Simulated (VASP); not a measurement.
A run of VASP 6.6.1 is set up as follows.

INCAR

```
PREC = Accurate
ENCUT = 520
EDIFF = 1E-6
ISMEAR = 0
SIGMA = 0.1
LREAL = False
LASPH = True
NELM = 100
ALGO = Normal
ISIF = 2
LWAVE = False
LCHARG = False
GGA = PE
NBANDS = 32
```

KPOINTS

```
Automatic mesh
0
Gamma
  6 6 10
```

POSCAR

```
Ca3TiN
1.0
    7.0740019468      0.0000000000      0.0000000000
   -3.5370009734      6.1262653923      0.0000000000
    0.0000000000      0.0000000000      3.7873659206
Ca Ti N
3 1 1
Direct
    0.5000000000      0.0000000000      0.5000000000
    0.0000000000      0.5000000000      0.5000000000
    0.5000000000      0.5000000000      0.5000000000
    0.0000000000      0.0000000000      0.5000000000
    0.0000000000      0.0000000000      0.0000000000
```

Potentials or basis: VASP PAW PBE potentials, release 64 (Ca_sv, Ti_sv, N).

Command:

```console
$ cat potpaw_PBE.64/Ca_sv/POTCAR potpaw_PBE.64/Ti_sv/POTCAR potpaw_PBE.64/N/POTCAR > POTCAR
$ mpirun -np 1 vasp_std > vasp.out
```

(1) What does it give for the band gap on the k mesh?

(2) What does it give for the pressure?

## Answers

(1) zero (an odd number of electrons rules out a gap without spin polarisation).

(2) 0.0 GPa.

The PBE single point behind this (5 atoms in its input) needed 3.6 min of wall time on one MPI rank of Intel Xeon Platinum 8488C (Sapphire Rapids). The host was shared with other jobs, which can slow a run.
